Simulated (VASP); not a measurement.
# Ru (P6/mmm) in VASP: a series of runs

The runs below take Ru through relaxation of cell and atoms, with PBEsol.

All numbers are computed with VASP 6.6.1; they aren't measurements. Logs are shortened: lines on timing, memory, paths and dates and some standing lists are left out, and cuts for length are marked.

## 1. The cell of the first run

It takes space group P6/mmm (No. 191, hexagonal). The conventional cell has a = 2.169 Å, b = 2.169 Å, c = 2.039 Å, α = 90.00°, β = 90.00°, γ = 120.00°. Ru (site symmetry 6/mmm) has 8 Ru at 2.04 to 2.17 Å within 2.7 Å.

This isn't the form of Ru at room conditions, which is hcp.

## 2. Relaxation of cell and atoms, PBEsol, target pressure 520 GPa, at which the enthalpy is minimised

INCAR reads:

```
SYSTEM = Ru
  PREC = Accurate
  ENCUT = 600
  EDIFF = 1E-7
  ISMEAR = -1
  SIGMA = 0.1
  LREAL = .FALSE.
  LASPH = .TRUE.
  NELM = 80
  ALGO = Normal
  ISIF = 3
  LWAVE = .FALSE.
  LCHARG = .FALSE.
  GGA = PS
  IBRION = 2
  NSW = 60
  EDIFFG = -0.005
  PSTRESS = 5200.0
```

KPOINTS reads:

```
regular mesh
0
G
  20 20 19
  0 0 0
```

POSCAR reads:

```
Ru
1.0
    2.1688533681      0.0000000000      0.0000000000
   -1.0844266840      1.8782821138      0.0000000000
    0.0000000000      0.0000000000      2.0387221660
Ru
1
Direct
    0.0000000000      0.0000000000      0.0000000000
```

Potentials or basis: VASP PAW PBE potentials, release 64 (Ru_pv).

On the command line:

```sh
$ cat potpaw_PBE.64/Ru_pv/POTCAR > POTCAR
$ mpirun -np 1 vasp_std > vasp.out
```

OUTCAR:

```text
SYSTEM = Ru
   PREC = Accurate
   ENCUT = 600
   EDIFF = 1E-7
   ISMEAR = -1
   LREAL = .FALSE.
   LASPH = .TRUE.
   NELM = 80
   ISIF = 3
   GGA = PS
   IBRION = 2
   NSW = 60
   EDIFFG = -0.005
   PSTRESS = 5200.0

 ion  position               nearest neighbor table
   1  0.000  0.000  0.000-

  LATTYP: Found a hexagonal cell.
 ALAT       =     2.1688533681
 C/A-ratio  =     0.9400000000

  Lattice vectors:

 A1 = (   2.1688533681,   0.0000000000,   0.0000000000)
 A2 = (  -1.0844266840,   1.8782821138,   0.0000000000)
 A3 = (   0.0000000000,   0.0000000000,   2.0387221660)

Analysis of symmetry for initial positions (statically):
=====================================================================
 Subroutine PRICEL returns:
 Original cell was already a primitive cell.

 Routine SETGRP: Setting up the symmetry group for a
 hexagonal supercell.

 Subroutine GETGRP returns: Found 24 space group operations
 (whereof 24 operations were pure point group operations)
 out of a pool of 24 trial point group operations.

The static configuration has the point symmetry D_6h.

Analysis of symmetry for dynamics (positions and initial velocities):
=====================================================================
 Subroutine PRICEL returns:
 Original cell was already a primitive cell.

 Routine SETGRP: Setting up the symmetry group for a
 hexagonal supercell.

 Subroutine GETGRP returns: Found 24 space group operations
 (whereof 24 operations were pure point group operations)
 out of a pool of 24 trial point group operations.

The dynamic configuration has the point symmetry D_6h.

 Subroutine INISYM returns: Found 24 space group operations
 (whereof 24 operations are pure point group operations),
 and found     1 'primitive' translations

----------------------------------------------------------------------------------------

                                     Primitive cell

  volume of cell :       8.3052

  direct lattice vectors                    reciprocal lattice vectors
     2.168853368  0.000000000  0.000000000     0.461073125  0.266200693  0.000000000
    -1.084426684  1.878282114  0.000000000     0.000000000  0.532401386  0.000000000
     0.000000000  0.000000000  2.038722166     0.000000000  0.000000000  0.490503324

  length of vectors
     2.168853368  2.168853368  2.038722166     0.532401386  0.532401386  0.490503324

[... 94 lines left out ...]
   EFERMI_NEDOS =   21; number of points for ismear=-14 and -15
   IALGO  =     38    algorithm
   IMIX   =      4    mixing-type and parameters
     AMIX     =   0.40;   BMIX     =  1.00
     AMIX_MAG =   1.60;   BMIX_MAG =  1.00
  volume/ion in A,a.u.               =       8.31        56.05
  Fermi-wavevector in a.u.,A,eV,Ry     =   1.948354  3.681855 51.648838  3.796083
  Thomas-Fermi vector in A             =   2.976376
   LORBIT       =      0    0 simple, 1 ext, 2 COOP (PROOUT), +10 PAW based schemes
   GGA     = PS    functional components
   LHFCALC =     F    Hartree Fock is set to
   AEXX    =    0.0000 exact exchange contribution
   IVDW    =     0    specifies the selected vdW correction
   LEPSILON=     F    determine dielectric tensor
   LRPA    =     F    only Hartree local field effects (RPA)
 conjugate gradient relaxation of ions
 non-spin polarized calculation
  energy-cutoff  :      600.00
  volume of cell :        8.31
 maximum number of plane-waves:       290
 NGX is ok and might be reduce to    18

--------------------------------------- Ionic step        1  -------------------------------------------

 number of electron      14.0000007 magnetization

 Free energy of the ion-electron system (eV)
  ---------------------------------------------------
  ext. energy  EPLUGINS =         0.00000000
  ---------------------------------------------------
  free energy    TOTEN  =        -2.82648061 eV

  energy without entropy =       -2.80888994  energy(sigma->0) =       -2.81768528

------------------------ aborting loop because EDIFF is reached ----------------------------------------

  FORCE on cell =-STRESS in cart. coord.  units (eV):
  Direction    XX          YY          ZZ          XY          YZ          ZX
  --------------------------------------------------------------------------------------
  -------------------------------------------------------------------------------------
  Total       29.0337640     29.0337640     28.0291094      0.0000000     -0.0000000      0.0000000
  in kB     5600.9908823   5600.9908819   5407.1799421      0.0000001     -0.0000000      0.0000000
  external PRESSURE =     336.3872354 kB  Pullay stress =    5200.0000000 kB
[... 209 lines left out ...]
--------------------------------------- Ionic step        7  -------------------------------------------

 number of electron      14.0000004 magnetization

 Free energy of the ion-electron system (eV)
  ---------------------------------------------------
  ext. energy  EPLUGINS =         0.00000000
  ---------------------------------------------------
  free energy    TOTEN  =        -3.26482569 eV

  energy without entropy =       -3.24646872  energy(sigma->0) =       -3.25564720

 E-fermi :  23.8147     XC(G=0): -17.3083

 val. band max:       23.8027945362   @ k =   0.2500   0.1500   0.1579
 cond. band min:      23.8306090193   @ k =   0.1500   0.1000   0.4737
 fundamental gap:      0.0278144831
 Fermi energy:        23.8146851557

 k-point     1 :       0.0000    0.0000    0.0000
  band No.  band energies     occupation
      1     -18.7271      2.00000
      2     -18.7271      2.00000
      3     -18.5346      2.00000
      4      12.1650      2.00000
      5      13.3371      2.00000
      6      18.1949      2.00000
      7      18.1949      2.00000
      8      28.2228      0.00000
      9      28.2228      0.00000
     10      34.2092      0.00000
     11      37.0871      0.00000
[... 309 lines left out ...]
 k-point    24 :       0.2500    0.1000    0.0000
  band No.  band energies     occupation
      1     -22.2706      2.00000
      2     -19.7907      2.00000
      3     -18.0836      2.00000
      4      13.6622      2.00000
      5      14.7175      2.00000
      6      19.4372      2.00000
      7      23.4684      1.93923
      8      25.4378      0.00000
      9      26.8800      0.00000
     10      34.2073      0.00000
     11      41.6155      0.00000

 [... further k-points ...]

------------------------ aborting loop because EDIFF is reached ----------------------------------------

  FORCE on cell =-STRESS in cart. coord.  units (eV):
  Direction    XX          YY          ZZ          XY          YZ          ZX
  --------------------------------------------------------------------------------------
  -------------------------------------------------------------------------------------
  Total       27.3758177     27.3758177     27.3804334      0.0000000     -0.0000000     -0.0000000
  in kB     5199.5740886   5199.5740881   5200.4507678      0.0000002     -0.0000000     -0.0000000
  external PRESSURE =      -0.1336852 kB  Pullay stress =    5200.0000000 kB
[... 20 lines left out ...]
  energy  without entropy=       -3.2464687174  energy(sigma->0) =       -3.25564720

  enthalpy is  TOTEN    =        24.1132344057 eV   P V=       27.3780600956

 reached required accuracy - stopping structural energy minimisation
```

It took 1.9 min on 1 thread of AMD EPYC 9R14 (Zen 4), shared host; peak memory 0.14 GiB.

What came out:

* Free energy: -3.2648 eV
* Relaxed volume: 8.44 Å³/atom
* Relaxed cell: a = 2.184 Å, b = 2.184 Å, c = 2.041 Å, α = 90.00°, β = 90.00°, γ = 120.00°
* Space group after relaxing (to 0.1 Å): P6/mmm (No. 191)
* Energy change on relaxing (the run minimises the enthalpy): -438.3 meV/atom
* Ionic steps: 7
* Pressure after relaxing: 520.0 GPa
* Band gap on the k mesh: zero (bands 7 and 8 overlap by 8.32 eV)

Step by step:
```tsv
step	energy change (eV)	largest force (eV/Å)	pressure (GPa)	volume (Å³)
1	0.0000	0.0000	553.64	8.31
2	-4.7335	0.0000	185.72	10.58
3	-0.5236	0.0000	513.32	8.46
4	-0.4530	0.0000	518.76	8.44
5	-0.3300	0.0000	528.17	8.41
6	-0.4386	0.0000	519.96	8.44
7	-0.4383	0.0000	519.99	8.44
```

Final structure:
```
Ru
1.0
     2.18444    0.00000    0.00000
    -1.09222    1.89178    0.00000
     0.00000    0.00000    2.04126
Ru
1
Direct
  0.00000 0.00000 0.00000
```

Caveat: the cell is relaxed towards a set pressure, so the run minimises the enthalpy, not the energy; atoms lie so close that the PAW spheres overlap strongly, which falsifies energies and pressures; the PAW data sets were made with another functional, which shifts forces and pressure a little.

## 3. Relaxation of cell and atoms, PBEsol, target pressure 520 GPa, at which the enthalpy is minimised

This run uses another cell than the first one, of 8.38 Å³/atom.

INCAR reads:

```
PREC = Accurate
ENCUT = 600
EDIFF = 1E-7
ISMEAR = -1
SIGMA = 0.1
LREAL = False
LASPH = True
NELM = 60
ALGO = Normal
ISIF = 3
LWAVE = False
LCHARG = False
GGA = PS
IBRION = 2
NSW = 32
EDIFFG = -0.005
PSTRESS = 5200.0
```

KPOINTS reads:

```
regular mesh
0
Gamma
  20 20 19
```

POSCAR reads:

```
Ru
1.0
    2.1808202529      0.0000000000      0.0000000000
   -1.0904101264      1.8886457401      0.0000000000
    0.0000000000      0.0000000000      2.0347855837
Ru
1
Direct
    0.0000000000      0.0000000000      0.0000000000
```

Potentials or basis: VASP PAW PBE potentials, release 64 (Ru_pv).

On the command line:

```sh
$ cat potpaw_PBE.64/Ru_pv/POTCAR > POTCAR
$ mpirun -np 1 vasp_std > vasp.out
```

OUTCAR:

```text
PREC = Accurate
   ENCUT = 600
   EDIFF = 1E-7
   ISMEAR = -1
   LREAL = False
   LASPH = True
   NELM = 60
   ISIF = 3
   GGA = PS
   IBRION = 2
   NSW = 32
   EDIFFG = -0.005
   PSTRESS = 5200.0

 ion  position               nearest neighbor table
   1  0.000  0.000  0.000-

  LATTYP: Found a hexagonal cell.
 ALAT       =     2.1808202529
 C/A-ratio  =     0.9330368154

  Lattice vectors:

 A1 = (   2.1808202529,   0.0000000000,   0.0000000000)
 A2 = (  -1.0904101264,   1.8886457401,   0.0000000000)
 A3 = (   0.0000000000,   0.0000000000,   2.0347855837)

Analysis of symmetry for initial positions (statically):
=====================================================================
 Subroutine PRICEL returns:
 Original cell was already a primitive cell.

 Routine SETGRP: Setting up the symmetry group for a
 hexagonal supercell.

 Subroutine GETGRP returns: Found 24 space group operations
 (whereof 24 operations were pure point group operations)
 out of a pool of 24 trial point group operations.

The static configuration has the point symmetry D_6h.

Analysis of symmetry for dynamics (positions and initial velocities):
=====================================================================
 Subroutine PRICEL returns:
 Original cell was already a primitive cell.

 Routine SETGRP: Setting up the symmetry group for a
 hexagonal supercell.

 Subroutine GETGRP returns: Found 24 space group operations
 (whereof 24 operations were pure point group operations)
 out of a pool of 24 trial point group operations.

The dynamic configuration has the point symmetry D_6h.

 Subroutine INISYM returns: Found 24 space group operations
 (whereof 24 operations are pure point group operations),
 and found     1 'primitive' translations

[... 124 lines left out ...]
 non-spin polarized calculation
  energy-cutoff  :      600.00
  volume of cell :        8.38
 maximum number of plane-waves:       296
 NGX is ok and might be reduce to    18

--------------------------------------- Ionic step        1  -------------------------------------------

 number of electron      14.0000005 magnetization

 Free energy of the ion-electron system (eV)
  ---------------------------------------------------
  ext. energy  EPLUGINS =         0.00000000
  ---------------------------------------------------
  free energy    TOTEN  =        -3.08521865 eV

  energy without entropy =       -3.06717775  energy(sigma->0) =       -3.07619820

------------------------ aborting loop because EDIFF is reached ----------------------------------------

  FORCE on cell =-STRESS in cart. coord.  units (eV):
  Direction    XX          YY          ZZ          XY          YZ          ZX
  --------------------------------------------------------------------------------------
  -------------------------------------------------------------------------------------
  Total       27.8345489     27.8345489     28.1151712      0.0000000      0.0000000      0.0000000
  in kB     5321.1529596   5321.1529596   5374.7997329      0.0000001      0.0000000      0.0000000
  external PRESSURE =     139.0352174 kB  Pullay stress =    5200.0000000 kB
[... 283 lines left out ...]
--------------------------------------- Ionic step        9  -------------------------------------------

 number of electron      14.0000004 magnetization

 Free energy of the ion-electron system (eV)
  ---------------------------------------------------
  ext. energy  EPLUGINS =         0.00000000
  ---------------------------------------------------
  free energy    TOTEN  =        -3.26457780 eV

  energy without entropy =       -3.24622174  energy(sigma->0) =       -3.25539977

 E-fermi :  23.8151     XC(G=0): -17.3083

 val. band max:       23.8030992149   @ k =   0.2500   0.1500   0.1579
 cond. band min:      23.8309965678   @ k =   0.1500   0.1000   0.4737
 fundamental gap:      0.0278973529
 Fermi energy:        23.8150671493

 k-point     1 :       0.0000    0.0000    0.0000
  band No.  band energies     occupation
      1     -18.7265      2.00000
      2     -18.7265      2.00000
      3     -18.5345      2.00000
      4      12.1654      2.00000
      5      13.3375      2.00000
      6      18.1952      2.00000
      7      18.1952      2.00000
      8      28.2231      0.00000
      9      28.2231      0.00000
     10      34.2097      0.00000
     11      37.0876      0.00000
[... 309 lines left out ...]
 k-point    24 :       0.2500    0.1000    0.0000
  band No.  band energies     occupation
      1     -22.2704      2.00000
      2     -19.7902      2.00000
      3     -18.0834      2.00000
      4      13.6625      2.00000
      5      14.7178      2.00000
      6      19.4378      2.00000
      7      23.4682      1.93956
      8      25.4384      0.00000
      9      26.8801      0.00000
     10      34.2079      0.00000
     11      41.6159      0.00000

 [... further k-points ...]

------------------------ aborting loop because EDIFF is reached ----------------------------------------

  FORCE on cell =-STRESS in cart. coord.  units (eV):
  Direction    XX          YY          ZZ          XY          YZ          ZX
  --------------------------------------------------------------------------------------
  -------------------------------------------------------------------------------------
  Total       27.3786337     27.3786337     27.3785002      0.0000000      0.0000000      0.0000000
  in kB     5200.1826054   5200.1826054   5200.1572467      0.0000002      0.0000000      0.0000000
  external PRESSURE =       0.1741525 kB  Pullay stress =    5200.0000000 kB
[... 20 lines left out ...]
  energy  without entropy=       -3.2462217363  energy(sigma->0) =       -3.25539977

  enthalpy is  TOTEN    =        24.1130945140 eV   P V=       27.3776723117

 reached required accuracy - stopping structural energy minimisation
```

OSZICAR:

```text
N       E                     dE             d eps       ncg     rms          rms(c)
DAV:   1     0.116061914364E+03    0.11606E+03   -0.95534E+03  9720   0.163E+03
[... 72 lines left out ...]
DAV:   1    -0.326475150689E+01    0.29718E-01   -0.45660E-03  9866   0.111E+00    0.306E-01
DAV:   2    -0.326459045212E+01    0.16105E-03   -0.26844E-04  9908   0.248E-01    0.916E-02
DAV:   3    -0.326457430544E+01    0.16147E-04   -0.60293E-05 10328   0.113E-01    0.121E-02
DAV:   4    -0.326457776034E+01   -0.34549E-05   -0.23100E-06 10832   0.181E-02    0.191E-03
DAV:   5    -0.326457789930E+01   -0.13896E-06   -0.63397E-08  6077   0.310E-03    0.951E-04
DAV:   6    -0.326457779499E+01    0.10431E-06   -0.36452E-09  4876   0.841E-04    0.114E-04
DAV:   7    -0.326457779777E+01   -0.27801E-08   -0.32541E-10  4852   0.268E-04
   9 F= 0.24113095E+02 E0= 0.24122273E+02  d E =-.625527E-06
```

Wall time 2.2 min (1 thread of AMD EPYC 9R14 (Zen 4), shared host); peak memory 0.14 GiB.

Results:

| Item | Value |
| --- | --- |
| Free energy | -3.2646 eV |
| Relaxed volume | 8.44 Å³/atom |
| Relaxed cell | a = 2.184 Å, b = 2.184 Å, c = 2.041 Å, α = 90.00°, β = 90.00°, γ = 120.00° |
| Space group after relaxing (to 0.1 Å) | P6/mmm (No. 191) |
| Energy change on relaxing (the run minimises the enthalpy) | -179.4 meV/atom |
| Ionic steps | 9 |
| Pressure after relaxing | 520.0 GPa |
| Band gap on the k mesh | zero (bands 7 and 8 overlap by 8.32 eV) |

The path:
```csv
step,energy change (eV),largest force (eV/Å),pressure (GPa),volume (Å³)
1,0.0000,0.0000,533.90,8.38
2,-2.4542,0.0000,344.09,9.29
3,-0.1936,0.0000,518.98,8.44
4,-0.1828,0.0000,519.76,8.44
5,-0.1792,0.0000,520.05,8.44
6,-0.1600,0.0000,521.38,8.43
7,-0.1765,0.0000,520.23,8.43
8,-0.2093,0.0000,517.74,8.44
9,-0.1794,0.0000,520.02,8.44
```

Final structure:
```
Ru
1.0
     2.18441    0.00000    0.00000
    -1.09221    1.89176    0.00000
     0.00000    0.00000    2.04129
Ru
1
Cartesian
  0.0000 0.0000 0.0000
```

Caveat: the cell is relaxed towards a set pressure, so the run minimises the enthalpy, not the energy; atoms lie so close that the PAW spheres overlap strongly, which falsifies energies and pressures; the PAW data sets were made with another functional, which shifts forces and pressure a little.

The gap in the log of VASP goes by the Fermi energy; the results here count the filled bands.